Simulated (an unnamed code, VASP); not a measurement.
# Yb in VASP and in the unnamed code

```xyz
1
Lattice="0.0000 2.6116 2.6116 2.6116 0.0000 2.6116 2.6116 2.6116 0.0000" Properties=species:S:1:pos:R:3 pbc="T T T"
Yb    0.0000    0.0000    0.0000
```

Alike in both runs: functional PBE; k mesh 10 × 10 × 10; occupations fermi-dirac, width 0.05 eV; collinear spin.

The unnamed code relaxed the structure, and its values are those at the end. VASP's run is a single point on that final structure, the one shown.

|  | VASP | unnamed code |
| --- | --- | --- |
| version | VASP 6.6.1 | unnamed code |
| potentials or method | VASP PAW PBE potentials, release 64 (Yb) | plane waves (420 eV) with PAW, scalar-relativistic |
| plane-wave cutoff (eV) | 520 | 420 |
| valence electrons in the cell | 24 | 24 |

The unnamed code gave:

* pressure (GPa): 0.0
* net moment per atom (μB): 0.00

Question: What did VASP give for the same quantities?

Answer: Pressure (GPa): -0.2; net moment per atom (μB): 0.00.

The functional is the same, so the differences come from potentials, cutoffs and numerics. The unnamed code's warnings: given moment on shells, seeded moment not kept.

Neither program's run includes spin-orbit coupling.
